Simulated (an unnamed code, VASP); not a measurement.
Two plane-wave programs on Ag

Contents of POSCAR:

```
Ag
1.0
    2.9052090038      0.0000000000      0.0000000000
   -1.4526045019      2.5159848006      0.0000000000
    0.0000000000      0.0000000000      9.7510044385
Ag
4
Direct
    0.3333333333      0.6666666667      0.2500000000
    0.6666666667      0.3333333333      0.7500000000
    0.0000000000      0.0000000000      0.0000000000
    0.0000000000      0.0000000000      0.5000000000
```

File INCAR.step1:

```
ALGO = Normal ; EDIFF = 1E-4
ENCUT = 520 ; GGA = PE
ISMEAR = 0 ; LASPH = T
LCHARG = F ; LREAL = F
LWAVE = T ; NBANDS = 30
NELM = 60 ; PREC = Accurate
SIGMA = 0.15
```

File INCAR.step2:

```
ALGO = Normal ; EDIFF = 1E-7
ENCUT = 520 ; ISIF = 2
ISMEAR = 0 ; ISTART = 1
LASPH = T ; LCHARG = F
LMIXTAU = T ; LREAL = F
LWAVE = F ; METAGGA = R2SCAN
NBANDS = 30 ; NELM = 60
PREC = Accurate ; SIGMA = 0.15
```

File KPOINTS:

```
k-points
0
Gamma
  18 18 6
```

Input for the unnamed code:

```yaml
crystal:
  lattice:
    - [2.9052090038, 0.0, 0.0]
    - [-1.4526045019, 2.5159848006, 0.0]
    - [0.0, 0.0, 9.7510044385]
  atoms:
    - { symbol: Ag, position: [0.3333333333, 0.6666666667, 0.25] }
    - { symbol: Ag, position: [0.6666666667, 0.3333333333, 0.75] }
    - { symbol: Ag, position: [0.0, 0.0, 0.0] }
    - { symbol: Ag, position: [0.0, 0.0, 0.5] }
basis:
  ecutwfc: 500
kpoints:
  mp_grid: { grid: [18, 18, 6] }
hamiltonian:
  xc: r2scan
scf:
  occupations: { method: gaussian, width: 0.15 }
output:
  forces: true
  stress: true
  eigenvalues: true
```

Change from the starting cell: strain +0.000 along x and y, +0.030 along z, atoms carried along.

Alike in both runs: task single point; functional r2SCAN; k mesh 18 × 18 × 6; occupations gaussian, width 0.15 eV; no spin polarisation.

```csv
,VASP,unnamed code
version,VASP 6.6.1,unnamed code
potentials or method,"VASP PAW PBE potentials, release 64 (Ag)","scalar-relativistic, plane waves, PAW"
plane-wave cutoff (eV),520,500
valence electrons in the cell,44,76
```

The unnamed code gave:

| Item | Value |
| --- | --- |
| gap on the k mesh at the Fermi level (eV) | none |
| pressure (GPa) | -2.6 |
| traceless stress, the component that is largest in VASP (GPa) | -1.44 |

Problem. Estimate VASP's values.

Solution. gap on the k mesh at the Fermi level (eV): none; pressure (GPa): -2.6; traceless stress, the component that is largest in VASP (GPa): -1.47.

VASP's potentials were made for PBE, not for r2SCAN. A gap of «none» marks a metal or a gap that the smearing closes. The functional is the same, so the differences come from potentials, cutoffs and numerics. VASP's potentials hold 44 valence electrons a cell and the unnamed code's 76, so a difference there can come from the potentials and not from the codes.

Time and hardware:

- unnamed code: 11 s of wall time on 2 threads of a virtual AMD Turin (Zen 5), started by `dft run input.yaml --threads 2 --pin off --max-ram 5120MiB --backend cpu --events-out ev --progress --plain --runs-dir out`.

Each time is that of a single run on a host shared with other jobs, which can slow it. A run may also have computed things that aren't shown. The unnamed code was a development build.
